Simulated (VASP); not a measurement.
A run of VASP 6.6.1 is set up as follows.

Contents of INCAR:

```
SYSTEM = Yb
ALGO = Normal
EDIFF = 1E-8
ENCUT = 520
GGA = PE
GGA_COMPAT = .False.
ISIF = 2
ISMEAR = -1
LASPH = .True.
LCHARG = .False.
LEFG = .True.
LMAXMIX = 6
LREAL = .False.
LWAVE = .False.
NBANDS = 18
NELM = 200
PREC = Accurate
SIGMA = 0.05
```

Contents of KPOINTS:

```
k-points
0
Gamma
  10 10 10
  0 0 0
```

The input POSCAR:

```
Yb
1.0
    3.3875570615      0.0000000000      0.0000000000
    0.0000000000      3.3875570615      0.0000000000
    0.0000000000      0.0000000000      3.3875570615
Yb
1
Direct
    0.0000000000      0.0000000000      0.0000000000
```

Potentials or basis: VASP PAW PBE potentials, release 64 (Yb).

Launch:

```sh
$ cat potpaw_PBE.64/Yb/POTCAR > POTCAR
$ mpirun -np 1 vasp_std > vasp.out
```

**Question.** Predict the pressure.

**Answer.** -0.2 GPa.

**Question.** Estimate the band gap on the k mesh.

**Answer.** Zero (bands 12 and 13 overlap by 0.70 eV).

Caveat: spin-orbit coupling is left out, which moves the levels of the heavy elements. Spin polarisation is off, so any magnetic state and its effect on volume and gap are missing.

Cost: the VASP run behind this took 61 s (wall time) on one MPI rank of Intel Xeon 8481C. The host was shared with other jobs.
